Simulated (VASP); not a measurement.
# Si11NO24 (a cell with a defect) in VASP: single point with PBE

Aim: the single point of Si11NO24 (a cell with a defect) with PBE.

Everything below comes from runs of VASP 6.6.1. Logs are shortened: lines on timing, memory, paths and dates and some standing lists are left out, and cuts for length are marked.

**1. The cell of the first run**

The cell holds a defect, 36 atoms: a = 10.088 Å, b = 10.088 Å, c = 7.309 Å, α = 113.37°, β = 113.37°, γ = 115.16°.

**2. Single point, PBE**

File INCAR:

```
SYSTEM = Si11NO24
PREC     = Accurate       ! precision mode
ENCUT    = 520            ! plane-wave cutoff, eV
EDIFF    = 1E-7           ! SCF threshold, eV
ISMEAR   = -1             ! smearing method
SIGMA    = 0.01           ! smearing width, eV
LREAL    = Auto         
LASPH    = .TRUE.         ! aspherical terms in the spheres
NELM     = 60             ! most SCF steps
ALGO     = Normal         ! electronic algorithm
ISIF     = 2              ! what is computed and relaxed
LWAVE    = .FALSE.        ! write WAVECAR
LCHARG   = .FALSE.        ! write CHGCAR
GGA      = PE             ! functional
NBANDS   = 120            ! bands
NELECT   = 192.0        
LUSENCCL = .FALSE.
```

File KPOINTS:

```
regular mesh
0
G
  3 3 4
  0 0 0
```

File POSCAR:

```
Si11NO24
1.0
   -7.3745400000      4.2576926541      5.4084000000
    7.3745400000     -4.2576926541      5.4084000000
    2.4581800000      4.2576926541     -5.4084000000
N Si O
1 11 24
Direct
    0.3401982562      0.5856044695      0.2584588426
    0.8349482785      0.0815500279      0.2384075194
    0.8344682660      0.5778699451      0.7492941480
    0.3248585590      0.0796635030      0.7422359599
    0.4243947664      0.1396205863      0.2386758793
    0.8811274209      0.6751858992      0.2375852660
    0.9270397914      0.2023704858      0.7786595257
    0.3994258184      0.6416790752      0.6968222425
    0.2562458401      0.2343252858      0.4922012261
    0.7557195284      0.7812334641      0.5428749670
    0.7563493249      0.2794866282      0.0297510044
    0.2622883507      0.7282424526     -0.0023171593
    0.5063987302      0.6106604359      0.3895847336
    0.0179816704      0.1022870901      0.2959105510
    0.0437103027      0.6300147421      0.8836331364
    0.5129615181      0.1075156183      0.8007718816
    0.2868088210      0.6112177215      0.4107862561
    0.8534382161      0.1371706614      0.4948920852
    0.7878548115      0.6009761527      0.9420383716
    0.3120866448      0.0962054763      0.9627769191
    0.3818366381      0.4582855454      0.6062932104
    0.8641088429      1.0127111197      0.7520267990
    0.8354623696      0.4970389359      0.2305506801
    0.4239192035      0.9654778496      0.1835163167
    0.2951220677      0.1258295300      0.3196497669
    0.7744113602      0.7383741946      0.3204231396
    0.8426587656      0.2845516024      0.8802795305
    0.2544134009      0.6190418305      0.7545114433
    0.6556288147      0.3481128873      0.4630387530
    0.1205003532      0.8583683966      0.4469480185
    0.1878986357      0.3935523174      0.9999943441
    0.6257648151      0.8540858570      0.9512823093
    0.8453565160      0.7269350765      0.7034635917
    0.3396562254      0.2492472125      0.7481580374
    0.3908656818      0.7297809377      0.2454399491
    0.8440913935      0.2357269859      0.2113807540
```

Potentials or basis: VASP PAW PBE potentials, release 64 (N, Si, O).

Command:

```console
cat potpaw_PBE.64/N/POTCAR potpaw_PBE.64/Si/POTCAR potpaw_PBE.64/O/POTCAR > POTCAR
mpirun -np 1 vasp_std > vasp.out
```

OUTCAR:

```text
SYSTEM = Si11NO24
   PREC = Accurate
   ENCUT = 520
   EDIFF = 1E-7
   ISMEAR = -1
   LREAL = Auto
   LASPH = .TRUE.
   NELM = 60
   ISIF = 2
   GGA = PE
   NELECT = 192.0

 ion  position               nearest neighbor table
   1  0.340  0.586  0.258-  35 1.38  31 1.39  17 1.40  13 1.40
   2  0.835  0.082  0.238-  36 1.61  14 1.62  18 1.63  32 1.63  11 3.12   9 3.13
   3  0.834  0.578  0.749-  29 1.61  19 1.62  33 1.64  15 1.64   6 3.07   5 3.11
   4  0.325  0.080  0.742-  20 1.62  30 1.62  34 1.63  16 1.63   9 2.90  11 3.06   5 3.06   6 3.12

   5  0.424  0.140  0.239-  25 1.61  20 1.61  29 1.62  24 1.64  12 3.02   4 3.06   9 3.11   3 3.11
[... 33 lines left out ...]
  35  0.391  0.730  0.245-   1 1.38  12 1.75
  36  0.844  0.236  0.211-   2 1.61  11 1.61

  LATTYP: Found a face centered orthorhombic cell.
 ALAT       =     9.8327199999
 B/A-ratio  =     1.1000821746
 C/A-ratio  =     1.7320508076

  Lattice vectors:

 A1 = (  -7.3745400000,   4.2576926541,  -5.4084000000)
 A2 = (  -4.9163600000,   8.5153853082,   0.0000000000)
 A3 = (   2.4581800000,   4.2576926541,  -5.4084000000)

Analysis of symmetry for initial positions (statically):
=====================================================================
 Subroutine PRICEL returns:
 Original cell was already a primitive cell.

 Routine SETGRP: Setting up the symmetry group for a
 face centered orthorhombic supercell.

 Subroutine GETGRP returns: Found  1 space group operations
 (whereof  1 operations were pure point group operations)
 out of a pool of  8 trial point group operations.

The static configuration has the point symmetry C_1 .

Analysis of symmetry for dynamics (positions and initial velocities):
=====================================================================
 Subroutine PRICEL returns:
 Original cell was already a primitive cell.

 Routine SETGRP: Setting up the symmetry group for a
 face centered orthorhombic supercell.

 Subroutine GETGRP returns: Found  1 space group operations
 (whereof  1 operations were pure point group operations)
 out of a pool of  8 trial point group operations.

The dynamic configuration has the point symmetry C_1 .

 Subroutine INISYM returns: Found  1 space group operations
 (whereof  1 operations are pure point group operations),
 and found     1 'primitive' translations

----------------------------------------------------------------------------------------

                                     Primitive cell

  volume of cell :     452.8421

  direct lattice vectors                    reciprocal lattice vectors
    -7.374540000  4.257692654  5.408400000     0.000000000  0.117434498  0.092448783
     7.374540000 -4.257692654  5.408400000     0.101701259  0.058717249  0.092448783
     2.458180000  4.257692654 -5.408400000     0.101701259  0.176151747  0.000000000

  length of vectors
    10.087743926 10.087743926  7.308993515     0.149457816  0.149457816  0.203402517

  position of ions in fractional coordinates (direct lattice)
     0.340198256  0.585604469  0.258458843
     0.834948279  0.081550028  0.238407519
     0.834468266  0.577869945  0.749294148
     0.324858559  0.079663503  0.742235960
     0.424394766  0.139620586  0.238675879
     0.881127421  0.675185899  0.237585266
[... 28 lines left out ...]
     0.390865682  0.729780938  0.245439949
     0.844091394  0.235726986  0.211380754

  ion indices of the primitive-cell ions
   primitive index   ion index
                 1           1
                 2           2
                 3           3
                 4           4
                 5           5
                 6           6
[... 28 lines left out ...]
                35          35
                36          36

----------------------------------------------------------------------------------------

 KPOINTS: regular mesh

Automatic generation of k-mesh.
 Grid dimensions read from file:
 generate k-points for:    3    3    4

 Generating k-lattice:

  Cartesian coordinates                     Fractional coordinates (reciprocal lattice)
     0.000000000  0.039144833  0.030816261     0.333333333 -0.000000000  0.000000000
     0.033900420  0.019572416  0.030816261     0.000000000  0.333333333  0.000000000
     0.025425315  0.044037937  0.000000000     0.000000000  0.000000000  0.250000000

  Length of vectors
     0.049819272  0.049819272  0.050850629

  Shift w.r.t. Gamma in fractional coordinates (k-lattice)
     0.000000000  0.000000000  0.000000000

 -----------------------------------------------------------------------------
|                                                                             |
|           W    W    AA    RRRRR   N    N  II  N    N   GGGG   !!!           |
|           W    W   A  A   R    R  NN   N  II  NN   N  G    G  !!!           |
|           W    W  A    A  R    R  N N  N  II  N N  N  G       !!!           |
|           W WW W  AAAAAA  RRRRR   N  N N  II  N  N N  G  GGG   !            |
|           WW  WW  A    A  R   R   N   NN  II  N   NN  G    G                |
|           W    W  A    A  R    R  N    N  II  N    N   GGGG   !!!           |
|                                                                             |
|     Your reciprocal lattice and k-lattice belong to different lattice       |
|     classes:                                                                |
|                                                                             |
|        The reciprocal lattice is body-centered orthorhombic,                |
|        whereas your k-lattice is base-centered monoclinic.                  |
|                                                                             |
|     Results are often still useful ...                                      |
|                                                                             |
 -----------------------------------------------------------------------------

 WARNING: IBZKPT: internal override: KBLOWUP is changed to .FALSE.
      ... skipping the blow-up phase ...

 Subroutine IBZKPT returns following result:
 ===========================================

 Found     19 irreducible k-points:

 Following reciprocal coordinates:
            Coordinates               Weight
  0.000000  0.000000  0.000000      1.000000
  0.333333  0.000000  0.000000      2.000000
  0.000000  0.333333  0.000000      2.000000
  0.333333  0.333333  0.000000      2.000000
 -0.333333  0.333333  0.000000      2.000000
  0.000000  0.000000  0.250000      2.000000
[... 11 lines left out ...]
  0.333333  0.333333  0.500000      2.000000
 -0.333333  0.333333  0.500000      2.000000
   k-points           NKPTS =     19   k-points in BZ     NKDIM =     19   number of bands    NBANDS=    120
   number of dos      NEDOS =    301   number of ions     NIONS =     36
   total plane-waves  NPLWV = 345600
   dimension x,y,z NGX =    80 NGY =   80 NGZ =   54
   dimension x,y,z NGXF=   160 NGYF=  160 NGZF=  108
   ions per type =               1  11  24
   NGX,Y,Z   is equivalent  to a cutoff of  13.18, 13.18, 12.28 a.u.
   NGXF,Y,Z  is equivalent  to a cutoff of  26.37, 26.37, 24.57 a.u.
 SYSTEM =  Si11NO24
   PREC   = accura    normal or accurate (medium, high low for compatibility)
   ISTART =      0    job   : 0-new  1-cont  2-samecut
   ICHARG =      2    charge: 1-file 2-atom 10-const
   ISPIN  =      1    spin polarized calculation?
   LNONCOLLINEAR =      F non collinear calculations
   LSORBIT =      F    spin-orbit coupling
   LASPH  =      T    aspherical Exc in radial PAW
   ENCUT  =  520.0 eV  38.22 Ry    6.18 a.u.  18.76 18.76 13.59*2*pi/ulx,y,z
   NELM   =     60;   NELMIN=  2; NELMDL= -5     # of ELM steps
   EDIFF  = 0.1E-06   stopping-criterion for ELM
   LREAL  =      T    real-space projection
   EDIFFG = 0.1E-05   stopping-criterion for IOM
   NSW    =      0    number of steps for IOM
   IBRION =     -1    ionic relax: 0-MD 1-quasi-New 2-CG
   NFREE  =      0    steps in history (QN), initial steepest desc. (CG)
   ISIF   =      2    stress and relaxation
   ISYM   =      2    0-nonsym 1-usesym 2-fastsym
   POTIM  = 0.5000    time-step for ionic-motion
   TEBEG  =    0.0;   TEEND  =   0.0 temperature during run
   PSTRESS=    0.0 pullay stress
   NELECT =     192.0000    total number of electrons
   NUPDOWN=      -1.0000    fix difference up-down
   EMIN   =  10.00;   EMAX   =-10.00  energy-range for DOS
   EFERMI =   0.00;   METHOD = LEGACY
   ISMEAR =    -1;   SIGMA  =   0.01  broadening in eV -4-tet -1-fermi 0-gaus
   EFERMI_NEDOS =   21; number of points for ismear=-14 and -15
   IALGO  =     38    algorithm
   IMIX   =      4    mixing-type and parameters
     AMIX     =   0.40;   BMIX     =  1.00
     AMIX_MAG =   1.60;   BMIX_MAG =  1.00
  volume/ion in A,a.u.               =      12.58        84.89
  Fermi-wavevector in a.u.,A,eV,Ry     =   1.229871  2.324120 20.579945  1.512583
  Thomas-Fermi vector in A             =   2.364742
   LORBIT       =      0    0 simple, 1 ext, 2 COOP (PROOUT), +10 PAW based schemes
   GGA     = PE    functional components
   LHFCALC =     F    Hartree Fock is set to
   AEXX    =    0.0000 exact exchange contribution
   IVDW    =     0    specifies the selected vdW correction
   LEPSILON=     F    determine dielectric tensor
   LRPA    =     F    only Hartree local field effects (RPA)
 non-spin polarized calculation
  energy-cutoff  :      520.00
  volume of cell :      452.84
 maximum number of plane-waves:     12217
 NGX is ok and might be reduce to    80

 number of electron     192.0000001 magnetization

 Free energy of the ion-electron system (eV)
  ---------------------------------------------------
  ext. energy  EPLUGINS =         0.00000000
  ---------------------------------------------------
  free energy    TOTEN  =      -277.77280562 eV

  energy without entropy =     -277.77280562  energy(sigma->0) =     -277.77280562

 E-fermi :   1.3389     XC(G=0):  -9.1377

 val. band max:        1.1097251048   @ k =  -0.3333   0.3333   0.5000
 cond. band min:       5.9087249676   @ k =   0.0000   0.0000   0.0000
 fundamental gap:      4.7989998628
 Fermi energy:         1.3389158094

 k-point     1 :       0.0000    0.0000    0.0000
  band No.  band energies     occupation
      1     -24.0055      2.00000
      2     -18.6494      2.00000
      3     -18.5320      2.00000
      4     -18.4142      2.00000
      5     -18.2116      2.00000
      6     -17.7150      2.00000
[... 2098 lines left out ...]
    107       9.8157      0.00000
    108       9.9614      0.00000
 [bands above 108 left out]

------------------------ aborting loop because EDIFF is reached ----------------------------------------

  FORCE on cell =-STRESS in cart. coord.  units (eV):
  Direction    XX          YY          ZZ          XY          YZ          ZX
  --------------------------------------------------------------------------------------
  -------------------------------------------------------------------------------------
  Total       -5.4866211    -10.2394923     -8.2494273      1.0549284     -3.9105474      1.5021565
  in kB      -19.4119325    -36.2278220    -29.1868753      3.7323878    -13.8357069      5.3147028
  external PRESSURE =     -28.2755433 kB  Pullay stress =       0.0000000 kB

 VOLUME and BASIS-vectors are now :
 -----------------------------------------------------------------------------
  energy-cutoff  :      520.00
  volume of cell :      452.84
      direct lattice vectors                 reciprocal lattice vectors
    -7.374540000  4.257692654  5.408400000     0.000000000  0.117434498  0.092448783
     7.374540000 -4.257692654  5.408400000     0.101701259  0.058717249  0.092448783
     2.458180000  4.257692654 -5.408400000     0.101701259  0.176151747  0.000000000

 POSITION                                       TOTAL-FORCE (eV/Angst)
 -----------------------------------------------------------------------------------
      2.44510      0.05557      3.60926         0.000378     -0.003701     -0.007735
     -4.96992      4.22280      3.66739         0.009098      0.001812     -0.028353
     -0.05039      4.28278      3.58601        -0.012202      0.009789      0.023299
      0.01635      4.20418     -1.82649        -0.012747     -0.004817     -0.010276
     -1.51337      2.22869      1.75957        -0.005865      0.016957      0.006972
     -0.93470      1.88840      7.13221         0.017989     -0.018150     -0.007181
[... 28 lines left out ...]
      3.10268     -0.39799      4.73347         0.070138     -0.068196      0.145090
     -3.96680      3.49022      4.69686        -0.007049     -0.010088      0.003870
 -----------------------------------------------------------------------------------
    total drift:                                0.006912      0.006105     -0.001412

  FREE ENERGIE OF THE ION-ELECTRON SYSTEM (eV)
  ---------------------------------------------------
  free  energy   TOTEN  =      -277.7728056250 eV

  energy  without entropy=     -277.7728056250  energy(sigma->0) =     -277.77280562
```

Wall time 7.5 min (1 × NVIDIA H100 80GB with 1 thread of AMD EPYC 7R13 (Zen 3), shared host); peak memory 2 GiB.

What came out:

| Item | Value |
| --- | --- |
| Free energy | -277.7728 eV |
| Largest force | 0.180 eV/Å |

Forces in eV/Å, atoms in the order of the input:
```
N    0.000 -0.004 -0.008
Si   0.009  0.002 -0.028
Si  -0.012  0.010  0.023
Si  -0.013 -0.005 -0.010
Si  -0.006  0.017  0.007
Si   0.018 -0.018 -0.007
Si  -0.012  0.005  0.032
Si   0.013 -0.034  0.031
Si   0.006 -0.021  0.020
Si   0.037 -0.002 -0.029
Si  -0.004  0.022  0.011
Si  -0.022  0.032 -0.034
O   -0.072  0.139  0.063
O   -0.003  0.017  0.012
O    0.022 -0.022 -0.013
O    0.007 -0.010 -0.012
O    0.101  0.071 -0.114
O   -0.026 -0.019  0.025
O   -0.002  0.002 -0.001
O   -0.006  0.005 -0.001
O   -0.033 -0.009 -0.025
O   -0.005 -0.004 -0.010
O    0.010 -0.006  0.002
O    0.007 -0.004  0.012
O    0.000  0.004  0.002
O   -0.016 -0.004  0.013
O    0.016  0.008 -0.014
O   -0.006  0.005  0.002
O    0.006 -0.009 -0.008
O    0.010  0.008  0.002
O   -0.094 -0.129 -0.083
O    0.013  0.007  0.008
O   -0.018  0.013 -0.018
O    0.011  0.013  0.001
O    0.070 -0.068  0.145
O   -0.007 -0.010  0.004
```

Levels at points of the mesh, in eV from the Fermi level:
```csv
k point,band 94,band 95,band 96,band 97,band 98,band 99
"(0.00, 0.00, 0.00)",-0.56,-0.47,-0.26,4.57,5.62,5.70
"(0.00, 0.00, 0.50)",-0.42,-0.40,-0.26,4.90,5.68,5.97
```

Caveat: the cell carries a net charge on a neutralising background, which shifts energy and pressure; the cell is charged against a uniform background, so pressure and absolute levels hang on convention.
